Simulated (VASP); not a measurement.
Input of a VASP 6.6.1 run:

The input INCAR:

```
SYSTEM = Sn
  PREC = Accurate
  ENCUT = 520
  EDIFF = 1E-6
  ISMEAR = 0
  SIGMA = 0.15
  LREAL = .FALSE.
  LASPH = .TRUE.
  NELM = 100
  ALGO = Fast
  ISIF = 2
  LWAVE = .FALSE.
  LCHARG = .FALSE.
  GGA = PS
  IVDW = 12
  NBANDS = 13
```

The input KPOINTS:

```
regular mesh
0
G
  20 20 20
  0 0 0
```

Contents of POSCAR:

```
Sn
1.0
   -1.8646621200      1.9175907600      2.5254093600
    1.8646621200     -1.9175907600      2.5254093600
    1.8646621200      1.9175907600     -2.5254093600
Sn
1
Direct
    0.0000000000      0.0000000000      0.0000000000
```

Potentials or basis: VASP PAW PBE potentials, release 64 (Sn_d).

Command:

```console
$ cat potpaw_PBE.64/Sn_d/POTCAR > POTCAR
$ mpirun -np 1 vasp_std > vasp.out
```

Question: What does it give for the dispersion energy per atom?

Answer: -0.421 eV.

Question: Predict the pressure.

Answer: -6.8 GPa.

Question: Estimate the band gap on the k mesh.

Answer: Zero (bands 7 and 8 overlap by 6.80 eV).

Stress tensor (GPa, compression positive):
```
-6.74  0.00  0.00
 0.00 -7.11  0.00
 0.00  0.00 -6.49
```

Caveat: the cell differs from its parent crystal (strain +0.080 along x and y, +0.080 along z); the cell stands under tension; the PAW data sets were made with another functional, which shifts forces and pressure a little; spin-orbit coupling is left out, which moves the levels of the heavy elements.

Run time: the PBEsol+D3(BJ) single point behind this needed 3.5 min of wall time on one MPI rank of AMD EPYC 9R45 (Zen 5). The host was shared, so the time is rough.
